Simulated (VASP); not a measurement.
A run of VASP 6.6.1 is set up as follows.

Contents of POSCAR:

```
HfH3
1.0
   -1.5362500000      1.4918500000      3.0323100000
    1.5263500000     -1.4972300000      3.0300400000
    1.5469200000      1.5078900000     -3.0350200000
Hf H
1 3
Direct
    0.0230400000      0.0166500000      0.0139900000
    0.8191000000      0.2168100000      0.5353800000
    0.3087462353      0.7119174172      0.5817341215
    0.5008700000      0.4713600000      0.9859600000
```

File INCAR.step1:

```
SYSTEM = HfH3
PREC = Accurate
ENCUT = 520
ISMEAR = 1
SIGMA = 0.1
LREAL = .FALSE.
LASPH = .TRUE.
NELM = 80
NBANDS = 14
GGA = PE
ALGO = Normal
EDIFF = 1E-4
LWAVE = .TRUE.
LCHARG = .FALSE.
```

File INCAR.step2:

```
SYSTEM = HfH3
PREC = Accurate
ENCUT = 520
EDIFF = 1E-6
ISMEAR = 1
SIGMA = 0.1
LREAL = .FALSE.
LASPH = .TRUE.
NELM = 80
ALGO = Normal
ISIF = 2
LWAVE = .FALSE.
LCHARG = .FALSE.
METAGGA = R2SCAN
LMIXTAU = .TRUE.
NBANDS = 14
ISTART = 1
```

File KPOINTS:

```
regular mesh
0
G
  6 6 7
  0 0 0
```

Potentials or basis: VASP PAW PBE potentials, release 64 (Hf_pv, H).

Command:

```bash
$ cat potpaw_PBE.64/Hf_pv/POTCAR potpaw_PBE.64/H/POTCAR > POTCAR
$ cp INCAR.step1 INCAR
$ mpirun -np 1 vasp_std > vasp.out
$ cp INCAR.step2 INCAR
$ mpirun -np 1 vasp_std > vasp.out
```

(1) Predict the band gap on the k mesh.

(2) Estimate the pressure.

(3) Estimate the largest force.

## Answers

(1) zero (an odd number of electrons rules out a gap without spin polarisation).

(2) 2.7 GPa.

(3) 1.361 eV/Å.

Caveat: the PAW data sets were made with another functional, which shifts forces and pressure a little; spin-orbit coupling is left out, which moves the levels of the heavy elements.

Run time: the r2SCAN single point behind this (4 atoms in its input) took 1.7 min of wall time on one MPI rank of Intel Xeon 6975P-C (Granite Rapids). The host was shared with other jobs.
